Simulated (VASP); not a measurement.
# FeNi3 (Pm-3m) in VASP: notebook

The runs below take FeNi3 through single point, with PBE.

Program: VASP 6.6.1. These are calculated values, not measurements. Logs are shortened: lines on timing, memory, paths and dates and some standing lists are left out, and cuts for length are marked.

### 1 The cell of the first run

Symmetry: Pm-3m, No. 221, cubic system. The conventional cell has a = 3.428 Å, b = 3.428 Å, c = 3.428 Å, α = 90.00°, β = 90.00°, γ = 90.00°. Fe (site symmetry m-3m) has 12 Ni at 2.42 Å within 3.2 Å. Ni (site symmetry 4/mmm) has 4 Fe at 2.42 Å and 8 Ni at 2.42 Å within 3.2 Å.

### 2 Single point, PBE, collinear spin, ferromagnetic start

The input, INCAR:

```
PREC     = Accurate       # precision mode
ENCUT    = 520            # plane-wave cutoff, eV
EDIFF    = 1E-6           # SCF threshold, eV
ISMEAR   = 0              # smearing method
SIGMA    = 0.1            # smearing width, eV
LREAL    = False          # projectors in reciprocal space
LASPH    = True           # aspherical terms in the spheres
NELM     = 150            # most SCF steps
ALGO     = Normal         # electronic algorithm
ISIF     = 2              # what is computed and relaxed
LWAVE    = False          # write WAVECAR
LCHARG   = False          # write CHGCAR
ISPIN    = 2              # spin polarisation
MAGMOM   = 3.13 0.75 0.75 0.75 # initial moments
LORBIT   = 11             # projections on sites
LMAXMIX  = 4              # l up to which the mixer works
GGA      = PE             # functional
NBANDS   = 31             # bands
```

The input, KPOINTS:

```
Automatic mesh
0
Gamma
  12 12 12
```

The input, POSCAR:

```
FeNi3
1.0
    3.4278542565      0.0000000000      0.0000000000
    0.0000000000      3.4278542565      0.0000000000
    0.0000000000      0.0000000000      3.4278542565
Fe Ni
1 3
Direct
    0.0000000000      0.0000000000      0.0000000000
    0.0000000000      0.5000000000      0.5000000000
    0.5000000000      0.5000000000      0.0000000000
    0.5000000000      0.0000000000      0.5000000000
```

Potentials or basis: VASP PAW PBE potentials, release 64 (Fe, Ni).

Launch:

```console
> cat potpaw_PBE.64/Fe/POTCAR potpaw_PBE.64/Ni/POTCAR > POTCAR
> mpirun -np 1 vasp_std > vasp.out
```

OUTCAR:

```text
PREC = Accurate
   ENCUT = 520
   EDIFF = 1E-6
   ISMEAR = 0
   LREAL = False
   LASPH = True
   NELM = 150
   ISIF = 2
   ISPIN = 2
   LORBIT = 11
   GGA = PE

 ion  position               nearest neighbor table
   1  0.000  0.000  0.000-   2 2.42   3 2.42   4 2.42   2 2.42   4 2.42   2 2.42   3 2.42   2 2.42
                             3 2.42   4 2.42   4 2.42   3 2.42
   2  0.000  0.500  0.500-   1 2.42   3 2.42   4 2.42   1 2.42   3 2.42   1 2.42   4 2.42   1 2.42
                             3 2.42   4 2.42   3 2.42   4 2.42
   3  0.500  0.500  0.000-   1 2.42   2 2.42   4 2.42   2 2.42   4 2.42   1 2.42   4 2.42   4 2.42
                             1 2.42   2 2.42   2 2.42   1 2.42
   4  0.500  0.000  0.500-   1 2.42   2 2.42   3 2.42   1 2.42   3 2.42   2 2.42   3 2.42   3 2.42
                             1 2.42   2 2.42   1 2.42   2 2.42

  LATTYP: Found a simple cubic cell.
 ALAT       =     3.4278542565

  Lattice vectors:

 A1 = (   3.4278542565,   0.0000000000,   0.0000000000)
 A2 = (   0.0000000000,   3.4278542565,   0.0000000000)
 A3 = (   0.0000000000,   0.0000000000,   3.4278542565)

Analysis of symmetry for initial positions (statically):
=====================================================================
 Subroutine PRICEL returns:
 Original cell was already a primitive cell.

 Routine SETGRP: Setting up the symmetry group for a
 simple cubic supercell.

 Subroutine GETGRP returns: Found 48 space group operations
 (whereof 48 operations were pure point group operations)
 out of a pool of 48 trial point group operations.

The static configuration has the point symmetry O_h .

Analysis of symmetry for dynamics (positions and initial velocities):
=====================================================================
 Subroutine PRICEL returns:
 Original cell was already a primitive cell.

 Routine SETGRP: Setting up the symmetry group for a
 simple cubic supercell.

 Subroutine GETGRP returns: Found 48 space group operations
 (whereof 48 operations were pure point group operations)
 out of a pool of 48 trial point group operations.

The dynamic configuration has the point symmetry O_h .

Analysis of structural, dynamic, and magnetic symmetry:
=====================================================================
 Subroutine PRICEL returns:
 Original cell was already a primitive cell.

 Routine SETGRP: Setting up the symmetry group for a
 simple cubic supercell.

 Subroutine GETGRP returns: Found 48 space group operations
 (whereof 48 operations were pure point group operations)
 out of a pool of 48 trial point group operations.

The overall configuration has the point symmetry O_h .

 Subroutine INISYM returns: Found 48 space group operations
 (whereof 48 operations are pure point group operations),
 and found     1 'primitive' translations

----------------------------------------------------------------------------------------

                                     Primitive cell

  volume of cell :      40.2779

  direct lattice vectors                    reciprocal lattice vectors
     3.427854256  0.000000000  0.000000000     0.291727689  0.000000000  0.000000000
     0.000000000  3.427854256  0.000000000     0.000000000  0.291727689  0.000000000
     0.000000000  0.000000000  3.427854256     0.000000000  0.000000000  0.291727689

  length of vectors
     3.427854256  3.427854256  3.427854256     0.291727689  0.291727689  0.291727689

  position of ions in fractional coordinates (direct lattice)
     0.000000000  0.000000000  0.000000000
     0.000000000  0.500000000  0.500000000
     0.500000000  0.500000000  0.000000000
     0.500000000  0.000000000  0.500000000

  ion indices of the primitive-cell ions
   primitive index   ion index
                 1           1
                 2           2
                 3           3
                 4           4

----------------------------------------------------------------------------------------

 KPOINTS: Automatic mesh

Automatic generation of k-mesh.
 Grid dimensions read from file:
 generate k-points for:   12   12   12

 Generating k-lattice:

  Cartesian coordinates                     Fractional coordinates (reciprocal lattice)
     0.024310641  0.000000000  0.000000000     0.083333333  0.000000000  0.000000000
     0.000000000  0.024310641  0.000000000     0.000000000  0.083333333  0.000000000
     0.000000000  0.000000000  0.024310641     0.000000000  0.000000000  0.083333333

  Length of vectors
     0.024310641  0.024310641  0.024310641

  Shift w.r.t. Gamma in fractional coordinates (k-lattice)
     0.000000000  0.000000000  0.000000000

 Subroutine IBZKPT returns following result:
 ===========================================

 Found     84 irreducible k-points:

 Following reciprocal coordinates:
            Coordinates               Weight
  0.000000  0.000000  0.000000      1.000000
  0.083333  0.000000  0.000000      6.000000
  0.166667  0.000000  0.000000      6.000000
  0.250000  0.000000  0.000000      6.000000
  0.333333  0.000000  0.000000      6.000000
  0.416667  0.000000  0.000000      6.000000
[... 16 lines left out ...]
  0.333333  0.333333  0.000000     12.000000
  0.416667  0.333333  0.000000     24.000000
 [... further k-points ...]
   k-points           NKPTS =     84   k-points in BZ     NKDIM =     84   number of bands    NBANDS=     31
   number of dos      NEDOS =    301   number of ions     NIONS =      4
   total plane-waves  NPLWV =  21952
   dimension x,y,z NGX =    28 NGY =   28 NGZ =   28
   dimension x,y,z NGXF=    56 NGYF=   56 NGZF=   56
   ions per type =               1   3
   NGX,Y,Z   is equivalent  to a cutoff of  13.58, 13.58, 13.58 a.u.
   NGXF,Y,Z  is equivalent  to a cutoff of  27.16, 27.16, 27.16 a.u.
 SYSTEM =  unknown system
   PREC   = accura    normal or accurate (medium, high low for compatibility)
   ISTART =      0    job   : 0-new  1-cont  2-samecut
   ICHARG =      2    charge: 1-file 2-atom 10-const
   ISPIN  =      2    spin polarized calculation?
   LNONCOLLINEAR =      F non collinear calculations
   LSORBIT =      F    spin-orbit coupling
   LASPH  =      T    aspherical Exc in radial PAW
   ENCUT  =  520.0 eV  38.22 Ry    6.18 a.u.   6.37  6.37  6.37*2*pi/ulx,y,z
   NELM   =    150;   NELMIN=  2; NELMDL= -5     # of ELM steps
   EDIFF  = 0.1E-05   stopping-criterion for ELM
   LREAL  =      F    real-space projection
   EDIFFG = 0.1E-04   stopping-criterion for IOM
   NSW    =      0    number of steps for IOM
   IBRION =     -1    ionic relax: 0-MD 1-quasi-New 2-CG
   NFREE  =      0    steps in history (QN), initial steepest desc. (CG)
   ISIF   =      2    stress and relaxation
   ISYM   =      2    0-nonsym 1-usesym 2-fastsym
   POTIM  = 0.5000    time-step for ionic-motion
   TEBEG  =    0.0;   TEEND  =   0.0 temperature during run
   PSTRESS=    0.0 pullay stress
   NELECT =      38.0000    total number of electrons
   NUPDOWN=      -1.0000    fix difference up-down
   EMIN   =  10.00;   EMAX   =-10.00  energy-range for DOS
   EFERMI =   0.00;   METHOD = LEGACY
   ISMEAR =     0;   SIGMA  =   0.10  broadening in eV -4-tet -1-fermi 0-gaus
   EFERMI_NEDOS =   21; number of points for ismear=-14 and -15
   IALGO  =     38    algorithm
   IMIX   =      4    mixing-type and parameters
     AMIX     =   0.40;   BMIX     =  1.00
     AMIX_MAG =   1.60;   BMIX_MAG =  1.00
  volume/ion in A,a.u.               =      10.07        67.95
  Fermi-wavevector in a.u.,A,eV,Ry     =   1.605636  3.034212 35.076717  2.578066
  Thomas-Fermi vector in A             =   2.701951
   LORBIT       =     11    0 simple, 1 ext, 2 COOP (PROOUT), +10 PAW based schemes
   GGA     = PE    functional components
   LHFCALC =     F    Hartree Fock is set to
   AEXX    =    0.0000 exact exchange contribution
   IVDW    =     0    specifies the selected vdW correction
   LEPSILON=     F    determine dielectric tensor
   LRPA    =     F    only Hartree local field effects (RPA)
 spin polarized calculation
 Gauss-broadening in eV      SIGMA  =   0.10
  energy-cutoff  :      520.00
  volume of cell :       40.28
 maximum number of plane-waves:      1108
 NGX is ok and might be reduce to    28

 number of electron      37.9999986 magnetization       4.6901805

 Free energy of the ion-electron system (eV)
  ---------------------------------------------------
  ext. energy  EPLUGINS =         0.00000000
  ---------------------------------------------------
  free energy    TOTEN  =       -24.71748546 eV

  energy without entropy =      -24.70357158  energy(sigma->0) =      -24.71052852

 E-fermi :   9.9432     XC(G=0): -13.7391

 val. band max:        9.9289776035   @ k =   0.0000   0.0000   0.0000
 cond. band min:       9.9464388609   @ k =   0.5000   0.3333   0.3333
 fundamental gap:      0.0174612573
 Fermi energy:         9.9432024102

 spin component 1

 k-point     1 :       0.0000    0.0000    0.0000
  band No.  band energies     occupation
      1       0.1917      1.00000
      2       4.0694      1.00000
      3       4.0694      1.00000
      4       4.6833      1.00000
      5       4.8801      1.00000
      6       4.8801      1.00000
[... 805 lines left out ...]
     30      24.6291      0.00000
     31      25.7355      0.00000

 [... further k-points ...]

 spin component 2

 k-point     1 :       0.0000    0.0000    0.0000
  band No.  band energies     occupation
      1       0.2527      1.00000
      2       5.0481      1.00000
      3       5.0481      1.00000
      4       5.0625      1.00000
      5       5.8231      1.00000
      6       5.8231      1.00000
[... 805 lines left out ...]
     30      24.9869      0.00000
     31      26.1585      0.00000

 [... further k-points ...]

------------------------ aborting loop because EDIFF is reached ----------------------------------------

  FORCE on cell =-STRESS in cart. coord.  units (eV):
  Direction    XX          YY          ZZ          XY          YZ          ZX
  --------------------------------------------------------------------------------------
  -------------------------------------------------------------------------------------
  Total        6.1974453      6.1974453      6.1974453      0.0000000      0.0000000     -0.0000000
  in kB      246.5223148    246.5223148    246.5223148      0.0000000      0.0000000     -0.0000000
  external PRESSURE =     246.5223148 kB  Pullay stress =       0.0000000 kB

 VOLUME and BASIS-vectors are now :
 -----------------------------------------------------------------------------
  energy-cutoff  :      520.00
  volume of cell :       40.28
      direct lattice vectors                 reciprocal lattice vectors
     3.427854256  0.000000000  0.000000000     0.291727689  0.000000000  0.000000000
     0.000000000  3.427854256  0.000000000     0.000000000  0.291727689  0.000000000
     0.000000000  0.000000000  3.427854256     0.000000000  0.000000000  0.291727689

 POSITION                                       TOTAL-FORCE (eV/Angst)
 -----------------------------------------------------------------------------------
      0.00000      0.00000      0.00000         0.000000      0.000000      0.000000
      0.00000      1.71393      1.71393         0.000000      0.000000      0.000000
      1.71393      1.71393      0.00000         0.000000      0.000000      0.000000
      1.71393      0.00000      1.71393         0.000000      0.000000      0.000000
 -----------------------------------------------------------------------------------
    total drift:                                0.000000      0.000000      0.000000

  FREE ENERGIE OF THE ION-ELECTRON SYSTEM (eV)
  ---------------------------------------------------
  free  energy   TOTEN  =       -24.7174854604 eV

  energy  without entropy=      -24.7035715753  energy(sigma->0) =      -24.71052852

 total charge

# of ion       s       p       d       tot
------------------------------------------
    1        0.516   0.590   6.203   7.310
    2        0.550   0.607   8.375   9.532
    3        0.550   0.607   8.375   9.532
    4        0.550   0.607   8.375   9.532
--------------------------------------------------
tot          2.166   2.412  31.329  35.907

 magnetization (x)

# of ion       s       p       d       tot
------------------------------------------
    1        0.011   0.003   2.780   2.794
    2       -0.015  -0.043   0.684   0.626
    3       -0.015  -0.043   0.684   0.626
    4       -0.015  -0.043   0.684   0.626
--------------------------------------------------
tot         -0.034  -0.127   4.833   4.671
```

It took 3.6 min on 1 thread of AMD EPYC 7R43 (Zen 3), shared host; peak memory 0.24 GiB.

Results:

- Free energy: -24.7175 eV
- Pressure: 24.7 GPa
- Net moment: 4.69 μB per cell
- Site moments: Fe +2.79; Ni +0.63 μB
- Valence electrons inside the program's atomic spheres: Fe 7.31; Ni 9.53

Caveat: the cell stands under pressure.

### 3 Single point, PBE, collinear spin, ferromagnetic start

This run uses another cell than the first one, of 10.55 Å³/atom.

The input, INCAR:

```
SYSTEM = FeNi3
ALGO     = Normal         ! electronic algorithm
EDIFF    = 1E-6           ! SCF threshold, eV
ENCUT    = 520            ! plane-wave cutoff, eV
GGA      = PE             ! functional
ISIF     = 2              ! what is computed and relaxed
ISMEAR   = 0              ! smearing method
ISPIN    = 2              ! spin polarisation
LASPH    = .True.         ! aspherical terms in the spheres
LCHARG   = .True.         ! write CHGCAR
LELF     = .True.         ! ELF
LMAXMIX  = 4              ! l up to which the mixer works
LORBIT   = 11             ! projections on sites
LREAL    = .False.        ! projectors in reciprocal space
LVHAR    = .True.       
LWAVE    = .False.        ! write WAVECAR
MAGMOM   = 3.18 0.75 0.75 0.75 ! initial moments
NBANDS   = 31             ! bands
NELM     = 150            ! most SCF steps
PREC     = Accurate       ! precision mode
SIGMA    = 0.1            ! smearing width, eV
```

The input, KPOINTS:

```
k-points
0
Gamma
  12 12 12
  0 0 0
```

The input, POSCAR:

```
FeNi3
1.0
    3.4810768850      0.0000000000      0.0000000000
    0.0000000000      3.4810768850      0.0000000000
    0.0000000000      0.0000000000      3.4810768850
Fe Ni
1 3
Direct
    0.0000000000      0.0000000000      0.0000000000
    0.0000000000      0.5000000000      0.5000000000
    0.5000000000      0.5000000000      0.0000000000
    0.5000000000      0.0000000000      0.5000000000
```

Potentials or basis: VASP PAW PBE potentials, release 64 (Fe, Ni).

Launch:

```console
> cat potpaw_PBE.64/Fe/POTCAR potpaw_PBE.64/Ni/POTCAR > POTCAR
> mpirun -np 1 vasp_std > vasp.out
```

OUTCAR:

```text
SYSTEM = FeNi3
   EDIFF = 1E-6
   ENCUT = 520
   GGA = PE
   ISIF = 2
   ISMEAR = 0
   ISPIN = 2
   LASPH = .True.
   LORBIT = 11
   LREAL = .False.
   NELM = 150
   PREC = Accurate

 ion  position               nearest neighbor table
   1  0.000  0.000  0.000-   2 2.46   3 2.46   4 2.46   2 2.46   4 2.46   2 2.46   3 2.46   2 2.46
                             3 2.46   4 2.46   4 2.46   3 2.46
   2  0.000  0.500  0.500-   1 2.46   3 2.46   4 2.46   1 2.46   3 2.46   1 2.46   4 2.46   1 2.46
                             3 2.46   4 2.46   3 2.46   4 2.46
   3  0.500  0.500  0.000-   1 2.46   2 2.46   4 2.46   2 2.46   4 2.46   1 2.46   4 2.46   4 2.46
                             1 2.46   2 2.46   2 2.46   1 2.46
[... 1868 lines left out ...]
     0.000000000  3.481076885  0.000000000     0.000000000  0.287267427  0.000000000
     0.000000000  0.000000000  3.481076885     0.000000000  0.000000000  0.287267427

 POSITION                                       TOTAL-FORCE (eV/Angst)
 -----------------------------------------------------------------------------------
      0.00000      0.00000      0.00000         0.000000      0.000000      0.000000
      0.00000      1.74054      1.74054         0.000000      0.000000      0.000000
      1.74054      1.74054      0.00000         0.000000      0.000000      0.000000
      1.74054      0.00000      1.74054         0.000000      0.000000      0.000000
 -----------------------------------------------------------------------------------
    total drift:                                0.000000      0.000000      0.000000

  FREE ENERGIE OF THE ION-ELECTRON SYSTEM (eV)
  ---------------------------------------------------
  free  energy   TOTEN  =       -24.9295785775 eV

  energy  without entropy=      -24.9153131382  energy(sigma->0) =      -24.92244586

 total charge

# of ion       s       p       d       tot
------------------------------------------
    1        0.496   0.548   6.158   7.202
    2        0.528   0.561   8.349   9.437
    3        0.528   0.561   8.349   9.437
    4        0.528   0.561   8.349   9.437
--------------------------------------------------
tot          2.079   2.230  31.204  35.513

 magnetization (x)

# of ion       s       p       d       tot
------------------------------------------
    1        0.011   0.002   2.834   2.847
    2       -0.015  -0.043   0.689   0.631
    3       -0.015  -0.043   0.689   0.631
    4       -0.015  -0.043   0.689   0.631
--------------------------------------------------
tot         -0.034  -0.126   4.902   4.741
```

stdout:

```text
POSCAR found type information on POSCAR FeNi
 POSCAR found :  2 types and       4 ions
 scaLAPACK will be used
 LDA part: xc-table for (Slater+PW92), standard interpolation
 POSCAR, INCAR and KPOINTS ok, starting setup
 FFT: planning ... GRIDC
 FFT: planning ... GRID_SOFT
 FFT: planning ... GRID
 WAVECAR not read
 entering main loop
```

It took 4 min on 1 thread of AMD EPYC 7R43 (Zen 3), shared host; peak memory 0.25 GiB.

Results:

* Free energy: -24.9296 eV
* Pressure: 11.7 GPa
* Net moment: 4.74 μB per cell
* Site moments: Fe +2.85; Ni +0.63 μB
* Valence electrons inside the program's atomic spheres: Fe 7.20; Ni 9.44

Levels at points of the mesh, in eV from the Fermi level:
Spin up:
| k point | band 17 | band 18 | band 19 | band 20 | band 21 | band 22 | band 23 | band 24 | band 25 | band 26 |
| --- | --- | --- | --- | --- | --- | --- | --- | --- | --- | --- |
| (0.00, 0.00, 0.00) | -0.65 | -0.65 | -0.62 | -0.62 | -0.62 | 2.30 | 2.30 | 2.30 | 9.35 | 9.35 |
| (0.50, 0.00, 0.00) | -1.66 | -1.61 | -1.40 | -1.09 | -0.65 | -0.61 | 7.83 | 7.83 | 7.85 | 7.85 |
| (0.50, 0.50, 0.00) | -1.74 | -1.74 | -1.58 | -1.55 | 0.84 | 0.84 | 0.92 | 0.95 | 11.59 | 11.71 |
| (0.50, 0.50, 0.50) | -0.80 | -0.80 | -0.80 | -0.80 | -0.57 | -0.57 | -0.57 | -0.48 | 5.83 | 5.83 |
Spin down:
```
           k point  band 14  band 15  band 16  band 17  band 18  band 19  band 20  band 21
(0.00, 0.00, 0.00)     0.30     0.30     0.30     1.03     1.03     1.32     1.32     1.32
(0.50, 0.00, 0.00)    -1.03    -0.93    -0.44    -0.17    -0.17     0.30     0.50     0.63
(0.50, 0.50, 0.00)    -1.32    -1.30    -0.87    -0.73     0.14     0.14     0.37     1.51
(0.50, 0.50, 0.50)    -0.51    -0.51    -0.51     0.06     0.06     0.06     0.83     0.83
```

Caveat: the cell stands under pressure.
